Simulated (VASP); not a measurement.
Wanted: the native input for a VASP 6.6.1 run.

```
Task                   : single point
Functional             : LDA
Potentials or basis    : VASP PAW LDA potentials, release 64 (Al, P)
Cutoff                 : 400 eV
k mesh                 : 9 × 9 × 1
Occupations            : gaussian, width 0.02 eV
Spin                   : no spin polarisation
Dipole correction      : yes
Further INCAR settings : ALGO = Normal; EDIFF = 1e-06; NBANDS = 11; NELMDL = -8
```

The structure of AlP lies in POSCAR:

```
AlP
1.0
    3.9640000000      0.0000000000      0.0000000000
   -1.9820000000      3.4329247006      0.0000000000
    0.0000000000      0.0000000000     28.0000000000
Al P
1 1
Direct
    0.3333333333      0.6666666667      0.5000000000
    0.6666666667      0.3333333333      0.5000000000
```

One way to write it, as run:

INCAR

```
SYSTEM = AlP
ALGO = Normal ; DIPOL = 0.5 0.5 0.500
EDIFF = 1E-6 ; ENCUT = 400
GGA = CA ; GGA_COMPAT = .FALSE.
IDIPOL = 3 ; ISIF = 2
ISMEAR = 0 ; LASPH = .TRUE.
LCHARG = .FALSE. ; LDIPOL = .TRUE.
LREAL = .FALSE. ; LWAVE = .FALSE.
NBANDS = 11 ; NELM = 120
NELMDL = -8 ; PREC = Accurate
SIGMA = 0.02
```

KPOINTS

```
k-points
0
G
  9 9 1
  0 0 0
```

Potentials or basis: VASP PAW LDA potentials, release 64 (Al, P).

Run with:

```sh
$ cat potpaw_LDA.64/Al/POTCAR potpaw_LDA.64/P/POTCAR > POTCAR
$ mpirun -np 1 vasp_std > vasp.out
```

It gave:

- Band gap on the k mesh: 2.03 eV (least direct gap 2.53 eV)

It took 62 s on 1 thread of Intel Xeon 8481C, with other jobs on the host, peak memory 0.3 GiB.
